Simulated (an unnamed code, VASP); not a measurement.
## One calculation of Al3CrB, two programs

```
Al Cr B
1.0
     4.19394    0.00000    0.00000
     0.00000    4.19394    0.00000
     0.00000    0.00000    4.19394
Al Cr B
3 1 1
Cartesian
  0.0000 2.0970 0.0000
  0.0000 0.0000 2.0970
  2.0970 0.0000 0.0000
  2.0970 2.0970 2.0970
  0.0000 0.0000 0.0000
```

Change from the starting cell: species swapped into the CaTiO3 type (Pm-3m, No. 221).

Alike in both runs: functional PBE; k mesh 10 × 10 × 10; occupations gaussian, width 0.1 eV; collinear spin.

The unnamed code relaxed the structure, and its values are those at the end. VASP's run is a single point on that final structure, the one shown.

|  | VASP | unnamed code |
| --- | --- | --- |
| version | VASP 6.6.1 | unnamed code |
| potentials or method | VASP PAW PBE potentials, release 64 (Al, Cr_pv, B), cutoff 500 eV | scalar-relativistic, plane waves, PAW |
| valence electrons in the cell | 24 | 26 |

VASP gave:

```
gap on the k mesh at the Fermi level (eV)                     : none
pressure (GPa)                                                : 0.0
net moment per atom (μB)                                      : 0.75
size of the moment on the site where the two differ most (μB) : 3.47
```

Question: Estimate the unnamed code's values.

Answer: gap on the k mesh at the Fermi level (eV): none; pressure (GPa): 0.0; net moment per atom (μB): 0.75; size of the moment on the site where the two differ most (μB): 3.53.

Site moments also hang on the region over which each program counts them. A gap of «none» marks a metal or a gap that the smearing closes. VASP's potentials hold 24 valence electrons a cell and the unnamed code's 26, so a difference there can come from the potentials and not from the codes.

How long it took:

- unnamed code: 26 s of wall time on 1 thread of an Intel Xeon 6975P-C (Granite Rapids), started by `dft run input.yaml --threads 1 --pin off --max-ram 2560MiB --backend cpu --events-out ev --progress --plain --runs-dir out`.

Each time is that of a single run on a host shared with other jobs, which can slow it. The unnamed code's time covers its whole relaxation, of 4 steps. The unnamed code was a development build.
